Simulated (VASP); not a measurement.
# KTaGa3 (P1) in VASP: further runs

The runs below take KTaGa3 through single point, with PBE.

Everything below comes from runs of VASP 6.6.1. Logs are shortened: lines on timing, memory, paths and dates and some standing lists are left out, and cuts for length are marked.

### Step 1. The cell of the first run

The typed cell holds 5 atoms: a = 4.957 Å, b = 4.957 Å, c = 4.957 Å, α = 90.00°, β = 90.00°, γ = 90.00°.

### Step 2. Single point, PBE

Contents of INCAR:

```
SYSTEM = KTaGa3
  PREC = Accurate
  ENCUT = 400
  EDIFF = 1E-6
  ISMEAR = 0
  SIGMA = 0.1
  LREAL = .FALSE.
  LASPH = .TRUE.
  NELM = 120
  ALGO = Normal
  ISIF = 2
  LWAVE = .FALSE.
  LCHARG = .FALSE.
  GGA = PE
  NBANDS = 38
  GGA_COMPAT = .FALSE.
```

Contents of KPOINTS:

```
regular mesh
0
G
  3 3 3
  0 0 0
```

Contents of POSCAR:

```
KTaGa3
1.0
    4.9569120000      0.0000000000      0.0000000000
    0.0000000000      4.9569120000      0.0000000000
    0.0000000000      0.0000000000      4.9569120000
K Ta Ga
1 1 3
Direct
   -0.0546539862     -0.0760400830      0.0026905864
    0.5043018718      0.5071730142      0.5062308954
    0.5399327242      0.5240462207      0.0012901177
   -0.0017133651      0.4365393213      0.4817156326
    0.4476075024      0.0125886842      0.5120399555
```

Potentials or basis: VASP PAW PBE potentials, release 64 (K_sv, Ta_pv, Ga_d).

On the command line:

```console
$ cat potpaw_PBE.64/K_sv/POTCAR potpaw_PBE.64/Ta_pv/POTCAR potpaw_PBE.64/Ga_d/POTCAR > POTCAR
$ mpirun -np 1 vasp_std > vasp.out
```

OUTCAR:

```text
SYSTEM = KTaGa3
   PREC = Accurate
   ENCUT = 400
   EDIFF = 1E-6
   ISMEAR = 0
   LREAL = .FALSE.
   LASPH = .TRUE.
   NELM = 120
   ISIF = 2
   GGA = PE

 ion  position               nearest neighbor table
   1  0.945  0.924  0.003-   3 2.82
   2  0.504  0.507  0.506-   3 2.46   5 2.47   4 2.48   3 2.51   5 2.52   4 2.54
   3  0.540  0.524  0.001-   2 2.46   2 2.51   1 2.82
   4  0.998  0.437  0.482-   2 2.48   2 2.54
   5  0.448  0.013  0.512-   2 2.47   2 2.52

  LATTYP: Found a simple cubic cell.
 ALAT       =     4.9569120000

  Lattice vectors:

 A1 = (   4.9569120000,   0.0000000000,   0.0000000000)
 A2 = (   0.0000000000,   4.9569120000,   0.0000000000)
 A3 = (   0.0000000000,   0.0000000000,   4.9569120000)

Analysis of symmetry for initial positions (statically):
=====================================================================
 Subroutine PRICEL returns:
 Original cell was already a primitive cell.

 Routine SETGRP: Setting up the symmetry group for a
 simple cubic supercell.

 Subroutine GETGRP returns: Found  1 space group operations
 (whereof  1 operations were pure point group operations)
 out of a pool of 48 trial point group operations.

The static configuration has the point symmetry C_1 .

Analysis of symmetry for dynamics (positions and initial velocities):
=====================================================================
 Subroutine PRICEL returns:
 Original cell was already a primitive cell.

 Routine SETGRP: Setting up the symmetry group for a
 simple cubic supercell.

 Subroutine GETGRP returns: Found  1 space group operations
 (whereof  1 operations were pure point group operations)
 out of a pool of 48 trial point group operations.

The dynamic configuration has the point symmetry C_1 .

 Subroutine INISYM returns: Found  1 space group operations
 (whereof  1 operations are pure point group operations),
 and found     1 'primitive' translations

----------------------------------------------------------------------------------------

                                     Primitive cell

  volume of cell :     121.7962

[... 77 lines left out ...]
   ISPIN  =      1    spin polarized calculation?
   LNONCOLLINEAR =      F non collinear calculations
   LSORBIT =      F    spin-orbit coupling
   LASPH  =      T    aspherical Exc in radial PAW
   ENCUT  =  400.0 eV  29.40 Ry    5.42 a.u.   8.08  8.08  8.08*2*pi/ulx,y,z
   NELM   =    120;   NELMIN=  2; NELMDL= -5     # of ELM steps
   EDIFF  = 0.1E-05   stopping-criterion for ELM
   LREAL  =      F    real-space projection
   EDIFFG = 0.1E-04   stopping-criterion for IOM
   NSW    =      0    number of steps for IOM
   IBRION =     -1    ionic relax: 0-MD 1-quasi-New 2-CG
   NFREE  =      0    steps in history (QN), initial steepest desc. (CG)
   ISIF   =      2    stress and relaxation
   ISYM   =      2    0-nonsym 1-usesym 2-fastsym
   POTIM  = 0.5000    time-step for ionic-motion
   TEBEG  =    0.0;   TEEND  =   0.0 temperature during run
   PSTRESS=    0.0 pullay stress
   NELECT =      59.0000    total number of electrons
   NUPDOWN=      -1.0000    fix difference up-down
   EMIN   =  10.00;   EMAX   =-10.00  energy-range for DOS
   EFERMI =   0.00;   METHOD = LEGACY
   ISMEAR =     0;   SIGMA  =   0.10  broadening in eV -4-tet -1-fermi 0-gaus
   EFERMI_NEDOS =   21; number of points for ismear=-14 and -15
   IALGO  =     38    algorithm
   IMIX   =      4    mixing-type and parameters
     AMIX     =   0.40;   BMIX     =  1.00
     AMIX_MAG =   1.60;   BMIX_MAG =  1.00
  volume/ion in A,a.u.               =      24.36       164.38
  Fermi-wavevector in a.u.,A,eV,Ry     =   1.285724  2.429665 22.491590  1.653085
  Thomas-Fermi vector in A             =   2.417841
   LORBIT       =      0    0 simple, 1 ext, 2 COOP (PROOUT), +10 PAW based schemes
   GGA     = PE    functional components
   LHFCALC =     F    Hartree Fock is set to
   AEXX    =    0.0000 exact exchange contribution
   IVDW    =     0    specifies the selected vdW correction
   LEPSILON=     F    determine dielectric tensor
   LRPA    =     F    only Hartree local field effects (RPA)
 non-spin polarized calculation
 Gauss-broadening in eV      SIGMA  =   0.10
  energy-cutoff  :      400.00
  volume of cell :      121.80
 maximum number of plane-waves:      2230
   NGX = 17   NGY = 17   NGZ = 17

 number of electron      59.0000008 magnetization

 Free energy of the ion-electron system (eV)
  ---------------------------------------------------
  ext. energy  EPLUGINS =         0.00000000
  ---------------------------------------------------
  free energy    TOTEN  =       -19.93642224 eV

  energy without entropy =      -19.91364046  energy(sigma->0) =      -19.92503135

 E-fermi :   2.5795     XC(G=0):  -9.6141

 val. band max:        2.5546366631   @ k =   0.0000   0.3333   0.3333
 cond. band min:       2.5975969034   @ k =  -0.3333   0.0000   0.3333
 fundamental gap:      0.0429602403
 Fermi energy:         2.5795177069

 k-point     1 :       0.0000    0.0000    0.0000
  band No.  band energies     occupation
      1     -30.7839      2.00000
      2     -30.7068      2.00000
      3     -30.6937      2.00000
      4     -27.4823      2.00000
      5     -11.6092      2.00000
      6     -11.5692      2.00000
[... 563 lines left out ...]
     37       7.8644      0.00000
     38       8.4918      0.00000

------------------------ aborting loop because EDIFF is reached ----------------------------------------

  FORCE on cell =-STRESS in cart. coord.  units (eV):
  Direction    XX          YY          ZZ          XY          YZ          ZX
  --------------------------------------------------------------------------------------
  -------------------------------------------------------------------------------------
  Total        5.3086539      6.1907007      5.7364196      1.2799555      0.0484148      0.0573647
  in kB       69.8331079     81.4360612     75.4601854     16.8372752      0.6368767      0.7546083
  external PRESSURE =      75.5764515 kB  Pullay stress =       0.0000000 kB

 VOLUME and BASIS-vectors are now :
 -----------------------------------------------------------------------------
  energy-cutoff  :      400.00
  volume of cell :      121.80
      direct lattice vectors                 reciprocal lattice vectors
     4.956912000  0.000000000  0.000000000     0.201738502  0.000000000  0.000000000
     0.000000000  4.956912000  0.000000000     0.000000000  0.201738502  0.000000000
     0.000000000  0.000000000  4.956912000     0.000000000  0.000000000  0.201738502

 POSITION                                       TOTAL-FORCE (eV/Angst)
 -----------------------------------------------------------------------------------
      4.68600      4.57999      0.01334         0.801487      0.855752     -0.050839
      2.49978      2.51401      2.50934        -0.560054      0.497932     -0.486841
      2.67640      2.59765      0.00639        -0.706247     -0.863663      0.529870
      4.94842      2.16389      2.38782         0.510696     -0.290923      0.040269
      2.21875      0.06240      2.53814        -0.045882     -0.199099     -0.032458
 -----------------------------------------------------------------------------------
    total drift:                                0.002316      0.002725      0.000192

  FREE ENERGIE OF THE ION-ELECTRON SYSTEM (eV)
  ---------------------------------------------------
  free  energy   TOTEN  =       -19.9364222399 eV

  energy  without entropy=      -19.9136404600  energy(sigma->0) =      -19.92503135
```

stdout:

```text
POSCAR found type information on POSCAR K TaGa
 POSCAR found :  3 types and       5 ions
 scaLAPACK will be used
 LDA part: xc-table for (Slater+PW92), standard interpolation
 POSCAR, INCAR and KPOINTS ok, starting setup
 FFT: planning ... GRIDC
 FFT: planning ... GRID_SOFT
 FFT: planning ... GRID
 WAVECAR not read
 entering main loop
```

Run time: 51 s. Hardware: 1 thread of Intel Xeon 8481C, shared host; peak memory 0.19 GiB.

Results:

```yaml
Free_energy: -19.9364 eV
Pressure: 7.6 GPa
Largest_force: 1.235 eV/Å
Band_gap_on_the_k_mesh: zero (an odd number of electrons rules out a gap without spin polarisation)
```

Forces on the atoms (eV/Å):
```
K    0.801  0.856 -0.051
Ta  -0.560  0.498 -0.487
Ga  -0.706 -0.864  0.530
Ga   0.511 -0.291  0.040
Ga  -0.046 -0.199 -0.032
```

Stress tensor (GPa, compression positive):
```
6.98 1.68 0.08
1.68 8.14 0.06
0.08 0.06 7.55
```

Caveat: the k points lie up to 0.42 Å⁻¹ apart, too coarse for converged energies and pressures of a metal; spin-orbit coupling is left out, which moves the levels of the heavy elements; forces of over 1 eV/Å act on the atoms, so gaps and moduli don't describe the material at rest.

### Step 3. Single point, PBE

This run uses another cell than the first one, of 19.74 Å³/atom.

Contents of INCAR:

```
ALGO = Normal
EDIFF = 1E-6
ENCUT = 400
GGA = PE
GGA_COMPAT = F
ISIF = 2
ISMEAR = 0
LASPH = T
LCHARG = T
LELF = T
LREAL = F
LVHAR = T
LWAVE = F
NBANDS = 38
NELM = 120
PREC = Accurate
SIGMA = 0.1
```

Contents of KPOINTS:

```
k-points
0
Gamma
  3 3 3
```

Contents of POSCAR:

```
KTaGa3
1.0
    4.6212340000      0.0000000000      0.0000000000
    0.0000000000      4.6212340000      0.0000000000
    0.0000000000      0.0000000000      4.6212340000
K Ta Ga
1 1 3
Direct
   -0.0330316535     -0.0412329261      0.0055338033
    0.5053126503      0.4971825707      0.4955537850
    0.5262133447      0.5171923776      0.0106101530
   -0.0050101337      0.4809801884      0.5007225343
    0.4672782205      0.0138292067      0.5050923628
```

Potentials or basis: VASP PAW PBE potentials, release 64 (K_sv, Ta_pv, Ga_d).

On the command line:

```console
$ cat potpaw_PBE.64/K_sv/POTCAR potpaw_PBE.64/Ta_pv/POTCAR potpaw_PBE.64/Ga_d/POTCAR > POTCAR
$ mpirun -np 1 vasp_std > vasp.out
```

Run time: 61 s. Hardware: 1 thread of Intel Xeon (Emerald Rapids), shared host; peak memory 0.18 GiB.

It converged, with:

- Free energy: -17.3092 eV
- Pressure: 31.6 GPa
- Largest force: 3.864 eV/Å
- Band gap on the k mesh: zero (an odd number of electrons rules out a gap without spin polarisation)

Forces on the atoms (eV/Å):
```
K    0.607  0.757 -0.068
Ta  -1.614  2.589  2.372
Ga  -0.206 -0.347 -2.406
Ga   1.716 -0.471  0.028
Ga  -0.503 -2.528  0.074
```

Stress tensor (GPa, compression positive):
```
31.97  1.52 -0.35
 1.52 31.68 -0.57
-0.35 -0.57 31.05
```

Levels at points of the mesh, in eV from the Fermi level:
| k point | band 26 | band 27 | band 28 | band 29 | band 30 | band 31 | band 32 | band 33 | band 34 | band 35 |
| --- | --- | --- | --- | --- | --- | --- | --- | --- | --- | --- |
| (0.00, 0.00, 0.00) | -0.09 | -0.08 | -0.05 | 1.23 | 1.33 | 1.40 | 3.95 | 4.12 | 4.23 | 4.61 |

Caveat: the k points lie up to 0.45 Å⁻¹ apart, too coarse for converged energies and pressures of a metal; spin-orbit coupling is left out, which moves the levels of the heavy elements; forces of over 1 eV/Å act on the atoms, so gaps and moduli don't describe the material at rest.

The gap in the log of VASP goes by the Fermi energy; the results here count the filled bands.